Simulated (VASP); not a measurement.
# GaSe (P6_3/mmc) in VASP: settings compared

Aim: see how the results for GaSe move with the level of theory and the settings. Levels: r2SCAN, PBE. Tasks: single point, relaxation of shape and atoms at fixed volume.

Program: VASP 6.6.1. These are calculated values, not measurements. Logs are shortened: lines on timing, memory, paths and dates and some standing lists are left out, and cuts for length are marked.

## 1. The cell of the first run

It takes space group P6_3/mmc (No. 194, hexagonal). Conventional cell: a = 3.815 Å, b = 3.815 Å, c = 18.213 Å, α = 90.00°, β = 90.00°, γ = 120.00°. Within 3.3 Å of Ga (site symmetry 3m) lie 1 Ga at 2.47 Å and 3 Se at 2.49 Å. Within 3.3 Å of Se (site symmetry 3m) lie 3 Ga at 2.49 Å.

## 2. Single point, r2SCAN

The input, POSCAR:

```
GaSe
1.0
    3.8150704367      0.0000000000      0.0000000000
   -1.9075352183      3.3039479154      0.0000000000
    0.0000000000      0.0000000000     18.2131423169
Ga Se
4 4
Direct
    0.3333333333      0.6666666667      0.1822317988
    0.6666666667      0.3333333333      0.6822317988
    0.3333333333      0.6666666667      0.3177682012
    0.6666666667      0.3333333333      0.8177682012
    0.3333333333      0.6666666667      0.6178939399
    0.6666666667      0.3333333333      0.1178939399
    0.3333333333      0.6666666667      0.8821060601
    0.6666666667      0.3333333333      0.3821060601
```

The input, INCAR.step1:

```
SYSTEM = GaSe
PREC     = Accurate       ! precision mode
ENCUT    = 550            ! plane-wave cutoff, eV
ISMEAR   = 0              ! smearing method
SIGMA    = 0.02           ! smearing width, eV
LREAL    = .FALSE.        ! projectors in reciprocal space
LASPH    = .TRUE.         ! aspherical terms in the spheres
NELM     = 120            ! most SCF steps
NBANDS   = 48             ! bands
GGA      = PE             ! functional
ALGO     = Normal         ! electronic algorithm
EDIFF    = 1E-5           ! SCF threshold, eV
LWAVE    = .TRUE.         ! write WAVECAR
LCHARG   = .FALSE.        ! write CHGCAR
GGA_COMPAT= .FALSE.
```

The input, INCAR.step2:

```
SYSTEM = GaSe
PREC     = Accurate       ! precision mode
ENCUT    = 550            ! plane-wave cutoff, eV
EDIFF    = 1E-6           ! SCF threshold, eV
ISMEAR   = 0              ! smearing method
SIGMA    = 0.02           ! smearing width, eV
LREAL    = .FALSE.        ! projectors in reciprocal space
LASPH    = .TRUE.         ! aspherical terms in the spheres
NELM     = 120            ! most SCF steps
ALGO     = Normal         ! electronic algorithm
ISIF     = 2              ! what is computed and relaxed
LWAVE    = .FALSE.        ! write WAVECAR
LCHARG   = .FALSE.        ! write CHGCAR
METAGGA  = R2SCAN         ! meta-GGA
LMIXTAU  = .TRUE.       
NBANDS   = 48             ! bands
ISTART   = 1            
GGA_COMPAT= .FALSE.
```

The input, KPOINTS:

```
Automatic mesh
0
G
  12 12 2
  0 0 0
```

Potentials or basis: VASP PAW PBE potentials, release 64 (Ga_d, Se).

The run is started by

```bash
$ cat potpaw_PBE.64/Ga_d/POTCAR potpaw_PBE.64/Se/POTCAR > POTCAR
$ cp INCAR.step1 INCAR
$ mpirun -np 1 vasp_std > vasp.out
$ cp INCAR.step2 INCAR
$ mpirun -np 1 vasp_std > vasp.out
```

OUTCAR:

```text
SYSTEM = GaSe
   PREC = Accurate
   ENCUT = 550
   EDIFF = 1E-6
   ISMEAR = 0
   LREAL = .FALSE.
   LASPH = .TRUE.
   NELM = 120
   ISIF = 2
   METAGGA = R2SCAN
   ISTART = 1

 ion  position               nearest neighbor table
   1  0.333  0.667  0.182-   3 2.47   6 2.49   6 2.49   6 2.49
   2  0.667  0.333  0.682-   4 2.47   5 2.49   5 2.49   5 2.49
   3  0.333  0.667  0.318-   1 2.47   8 2.49   8 2.49   8 2.49
   4  0.667  0.333  0.818-   2 2.47   7 2.49   7 2.49   7 2.49
   5  0.333  0.667  0.618-   2 2.49   2 2.49   2 2.49
   6  0.667  0.333  0.118-   1 2.49   1 2.49   1 2.49
   7  0.333  0.667  0.882-   4 2.49   4 2.49   4 2.49
   8  0.667  0.333  0.382-   3 2.49   3 2.49   3 2.49

  LATTYP: Found a hexagonal cell.
 ALAT       =     3.8150704367
 C/A-ratio  =     4.7739989652

  Lattice vectors:

 A1 = (   3.8150704367,   0.0000000000,   0.0000000000)
 A2 = (  -1.9075352183,   3.3039479154,   0.0000000000)
 A3 = (   0.0000000000,   0.0000000000,  18.2131423169)

Analysis of symmetry for initial positions (statically):
=====================================================================
 Subroutine PRICEL returns:
 Original cell was already a primitive cell.

 Routine SETGRP: Setting up the symmetry group for a
 hexagonal supercell.

 Subroutine GETGRP returns: Found 24 space group operations
 (whereof 12 operations were pure point group operations)
 out of a pool of 24 trial point group operations.

The static configuration has the point symmetry D_3d.
 The point group associated with its full space group is D_6h.

Analysis of symmetry for dynamics (positions and initial velocities):
=====================================================================
 Subroutine PRICEL returns:
 Original cell was already a primitive cell.

 Routine SETGRP: Setting up the symmetry group for a
 hexagonal supercell.

 Subroutine GETGRP returns: Found 24 space group operations
 (whereof 12 operations were pure point group operations)
 out of a pool of 24 trial point group operations.

The dynamic configuration has the point symmetry D_3d.
 The point group associated with its full space group is D_6h.

 Subroutine INISYM returns: Found 24 space group operations
 (whereof 12 operations are pure point group operations),
 and found     1 'primitive' translations

----------------------------------------------------------------------------------------

                                     Primitive cell

  volume of cell :     229.5729

  direct lattice vectors                    reciprocal lattice vectors
     3.815070437  0.000000000  0.000000000     0.262118358  0.151334105  0.000000000
    -1.907535218  3.303947915  0.000000000     0.000000000  0.302668210  0.000000000
     0.000000000  0.000000000 18.213142317     0.000000000  0.000000000  0.054905407

  length of vectors
     3.815070437  3.815070437 18.213142317     0.302668210  0.302668210  0.054905407

  position of ions in fractional coordinates (direct lattice)
     0.333333333  0.666666667  0.182231799
     0.666666667  0.333333333  0.682231799
     0.333333333  0.666666667  0.317768201
     0.666666667  0.333333333  0.817768201
     0.333333333  0.666666667  0.617893940
     0.666666667  0.333333333  0.117893940
     0.333333333  0.666666667  0.882106060
     0.666666667  0.333333333  0.382106060

  ion indices of the primitive-cell ions
   primitive index   ion index
                 1           1
                 2           2
                 3           3
                 4           4
                 5           5
                 6           6
                 7           7
                 8           8

----------------------------------------------------------------------------------------

 KPOINTS: Automatic mesh

Automatic generation of k-mesh.
 Grid dimensions read from file:
 generate k-points for:   12   12    2

 Generating k-lattice:

  Cartesian coordinates                     Fractional coordinates (reciprocal lattice)
     0.021843197  0.012611175  0.000000000     0.083333333 -0.000000000  0.000000000
     0.000000000  0.025222351  0.000000000     0.000000000  0.083333333  0.000000000
     0.000000000  0.000000000  0.027452704     0.000000000  0.000000000  0.500000000

  Length of vectors
     0.025222351  0.025222351  0.027452704

  Shift w.r.t. Gamma in fractional coordinates (k-lattice)
     0.000000000  0.000000000  0.000000000

 Subroutine IBZKPT returns following result:
 ===========================================

 Found     38 irreducible k-points:

 Following reciprocal coordinates:
            Coordinates               Weight
  0.000000  0.000000  0.000000      1.000000
  0.083333 -0.000000  0.000000      6.000000
  0.166667 -0.000000  0.000000      6.000000
  0.250000  0.000000  0.000000      6.000000
  0.333333 -0.000000  0.000000      6.000000
  0.416667  0.000000  0.000000      6.000000
[... 16 lines left out ...]
  0.250000  0.000000  0.500000      6.000000
  0.333333 -0.000000  0.500000      6.000000
 [... further k-points ...]
   k-points           NKPTS =     38   k-points in BZ     NKDIM =     38   number of bands    NBANDS=     48
   number of dos      NEDOS =    301   number of ions     NIONS =      8
   total plane-waves  NPLWV = 126000
   dimension x,y,z NGX =    30 NGY =   30 NGZ =  140
   dimension x,y,z NGXF=    60 NGYF=   60 NGZF=  280
   ions per type =               4   4
   NGX,Y,Z   is equivalent  to a cutoff of  13.07, 13.07, 12.78 a.u.
   NGXF,Y,Z  is equivalent  to a cutoff of  26.15, 26.15, 25.56 a.u.
 SYSTEM =  GaSe
   PREC   = accura    normal or accurate (medium, high low for compatibility)
   ISTART =      1    job   : 0-new  1-cont  2-samecut
   ICHARG =      0    charge: 1-file 2-atom 10-const
   ISPIN  =      1    spin polarized calculation?
   LNONCOLLINEAR =      F non collinear calculations
   LSORBIT =      F    spin-orbit coupling
   LASPH  =      T    aspherical Exc in radial PAW
   ENCUT  =  550.0 eV  40.42 Ry    6.36 a.u.   7.30  7.30 34.83*2*pi/ulx,y,z
   NELM   =    120;   NELMIN=  2; NELMDL=  0     # of ELM steps
   EDIFF  = 0.1E-05   stopping-criterion for ELM
   LREAL  =      F    real-space projection
   EDIFFG = 0.1E-04   stopping-criterion for IOM
   NSW    =      0    number of steps for IOM
   IBRION =     -1    ionic relax: 0-MD 1-quasi-New 2-CG
   NFREE  =      0    steps in history (QN), initial steepest desc. (CG)
   ISIF   =      2    stress and relaxation
   ISYM   =      2    0-nonsym 1-usesym 2-fastsym
   POTIM  = 0.5000    time-step for ionic-motion
   TEBEG  =    0.0;   TEEND  =   0.0 temperature during run
   PSTRESS=    0.0 pullay stress
   NELECT =      76.0000    total number of electrons
   NUPDOWN=      -1.0000    fix difference up-down
   EMIN   =  10.00;   EMAX   =-10.00  energy-range for DOS
   EFERMI =   0.00;   METHOD = LEGACY
   ISMEAR =     0;   SIGMA  =   0.02  broadening in eV -4-tet -1-fermi 0-gaus
   EFERMI_NEDOS =   21; number of points for ismear=-14 and -15
   IALGO  =     38    algorithm
   IMIX   =      4    mixing-type and parameters
     AMIX     =   0.40;   BMIX     =  1.00
     AMIX_MAG =   1.60;   BMIX_MAG =  1.00
  volume/ion in A,a.u.               =      28.70       193.65
  Fermi-wavevector in a.u.,A,eV,Ry     =   1.132502  2.140119 17.450313  1.282562
  Thomas-Fermi vector in A             =   2.269204
   LORBIT       =      0    0 simple, 1 ext, 2 COOP (PROOUT), +10 PAW based schemes
   METAGGA = R2SCAN    functional components
   LHFCALC =     F    Hartree Fock is set to
   AEXX    =    0.0000 exact exchange contribution
   IVDW    =     0    specifies the selected vdW correction
   LEPSILON=     F    determine dielectric tensor
   LRPA    =     F    only Hartree local field effects (RPA)
 non-spin polarized calculation
 Gauss-broadening in eV      SIGMA  =   0.02
  energy-cutoff  :      550.00
  volume of cell :      229.57
 maximum number of plane-waves:      6783
 NGX is ok and might be reduce to    30

 number of electron      75.9999947 magnetization

 Free energy of the ion-electron system (eV)
  ---------------------------------------------------
  ext. energy  EPLUGINS =         0.00000000
  ---------------------------------------------------
  free energy    TOTEN  =      -108.44998527 eV

  energy without entropy =     -108.44998527  energy(sigma->0) =     -108.44998527

 E-fermi :   1.5211     XC(G=0):  -8.9033

 val. band max:        1.3977522273   @ k =   0.0833  -0.0000   0.0000
 cond. band min:       3.1813692053   @ k =   0.0000   0.0000   0.0000
 fundamental gap:      1.7836169779
 Fermi energy:         1.5211306011

 k-point     1 :       0.0000    0.0000    0.0000
  band No.  band energies     occupation
      1     -13.6894      2.00000
      2     -13.6894      2.00000
      3     -13.5748      2.00000
      4     -13.5748      2.00000
      5     -13.5748      2.00000
      6     -13.5748      2.00000
[... 40 lines left out ...]
     47       7.6136      0.00000
     48       7.6238      0.00000

 k-point     2 :       0.0833   -0.0000    0.0000
  band No.  band energies     occupation
      1     -13.6903      2.00000
      2     -13.6902      2.00000
      3     -13.5923      2.00000
      4     -13.5920      2.00000
      5     -13.5738      2.00000
      6     -13.5738      2.00000
[... 40 lines left out ...]
     47       7.2677      0.00000
     48       7.4465      0.00000

 k-point     3 :       0.1667   -0.0000    0.0000
  band No.  band energies     occupation
      1     -13.6969      2.00000
      2     -13.6966      2.00000
      3     -13.6269      2.00000
      4     -13.6264      2.00000
      5     -13.5843      2.00000
      6     -13.5835      2.00000
[... 40 lines left out ...]
     47       6.8715      0.00000
     48       7.1842      0.00000

 k-point     4 :       0.2500    0.0000    0.0000
  band No.  band energies     occupation
      1     -13.7188      2.00000
      2     -13.7181      2.00000
      3     -13.6480      2.00000
      4     -13.6477      2.00000
      5     -13.6320      2.00000
      6     -13.6310      2.00000
[... 958 lines left out ...]
     47       7.0314      0.00000
     48       7.0314      0.00000

 k-point    23 :       0.2500    0.0000    0.5000
  band No.  band energies     occupation
      1     -13.7184      2.00000
      2     -13.7184      2.00000
      3     -13.6479      2.00000
      4     -13.6479      2.00000
      5     -13.6315      2.00000
      6     -13.6315      2.00000
[... 40 lines left out ...]
     47       6.8758      0.00000
     48       6.8758      0.00000

 k-point    24 :       0.3333   -0.0000    0.5000
  band No.  band energies     occupation
      1     -13.7478      2.00000
      2     -13.7478      2.00000
      3     -13.6690      2.00000
      4     -13.6690      2.00000
      5     -13.6526      2.00000
      6     -13.6526      2.00000
[... 40 lines left out ...]
     47       6.7877      0.00000
     48       6.7877      0.00000

 [... further k-points ...]

------------------------ aborting loop because EDIFF is reached ----------------------------------------

  FORCE on cell =-STRESS in cart. coord.  units (eV):
  Direction    XX          YY          ZZ          XY          YZ          ZX
  --------------------------------------------------------------------------------------
  -------------------------------------------------------------------------------------
  Total       -2.7155046     -2.7155046     -2.5901459     -0.0000000      0.0000000      0.0000000
  in kB      -18.9513649    -18.9513649    -18.0764930     -0.0000000      0.0000000      0.0000000
  external PRESSURE =     -18.6597409 kB  Pullay stress =       0.0000000 kB

 VOLUME and BASIS-vectors are now :
 -----------------------------------------------------------------------------
  energy-cutoff  :      550.00
  volume of cell :      229.57
      direct lattice vectors                 reciprocal lattice vectors
     3.815070437  0.000000000  0.000000000     0.262118358  0.151334105  0.000000000
    -1.907535218  3.303947915  0.000000000     0.000000000  0.302668210  0.000000000
     0.000000000  0.000000000 18.213142317     0.000000000  0.000000000  0.054905407

 POSITION                                       TOTAL-FORCE (eV/Angst)
 -----------------------------------------------------------------------------------
     -0.00000      2.20263      3.31901         0.000000      0.000000     -0.082671
      1.90754      1.10132     12.42558        -0.000000     -0.000000     -0.082671
     -0.00000      2.20263      5.78756         0.000000     -0.000000      0.082671
      1.90754      1.10132     14.89413        -0.000000      0.000000      0.082671
     -0.00000      2.20263     11.25379        -0.000000      0.000000      0.263440
      1.90754      1.10132      2.14722         0.000000      0.000000      0.263440
     -0.00000      2.20263     16.06592        -0.000000      0.000000     -0.263440
      1.90754      1.10132      6.95935        -0.000000      0.000000     -0.263440
 -----------------------------------------------------------------------------------
    total drift:                               -0.000000      0.000000      0.000000

  FREE ENERGIE OF THE ION-ELECTRON SYSTEM (eV)
  ---------------------------------------------------
  free  energy   TOTEN  =      -108.4499852655 eV

  energy  without entropy=     -108.4499852655  energy(sigma->0) =     -108.44998527
```

It took 19 min on 1 thread of AMD EPYC 9R45 (Zen 5), shared host; peak memory 0.58 GiB.

Results:

```
Free energy            : -108.4500 eV
Pressure               : -1.9 GPa
Largest force          : 0.263 eV/Å
Band gap on the k mesh : 1.78 eV (least direct gap 1.80 eV)
```

Forces on the atoms (eV/Å):
```
Ga   0.000  0.000 -0.083
Ga   0.000  0.000 -0.083
Ga   0.000  0.000  0.083
Ga   0.000  0.000  0.083
Se   0.000  0.000  0.263
Se   0.000  0.000  0.263
Se   0.000  0.000 -0.263
Se   0.000  0.000 -0.263
```

Levels at points of the mesh, in eV from the valence-band top:
| k point | band 34 | band 35 | band 36 | band 37 | band 38 | band 39 | band 40 | band 41 | band 42 | band 43 |
| --- | --- | --- | --- | --- | --- | --- | --- | --- | --- | --- |
| (0.00, 0.00, 0.00) | -0.84 | -0.82 | -0.82 | -0.64 | -0.02 | 1.78 | 2.24 | 3.03 | 3.04 | 4.72 |
| (0.50, 0.00, 0.00) | -2.02 | -2.00 | -1.92 | -1.62 | -1.51 | 2.12 | 2.27 | 2.38 | 2.45 | 4.50 |
| (0.00, 0.00, 0.50) | -0.83 | -0.83 | -0.83 | -0.35 | -0.35 | 2.04 | 2.04 | 3.04 | 3.04 | 4.72 |
| (0.50, 0.00, 0.50) | -2.01 | -2.00 | -2.00 | -1.57 | -1.57 | 2.24 | 2.24 | 2.37 | 2.37 | 4.50 |

Caveat: the PAW data sets were made with another functional, which shifts forces and pressure a little.

(Part 1 of 3 ends here.)
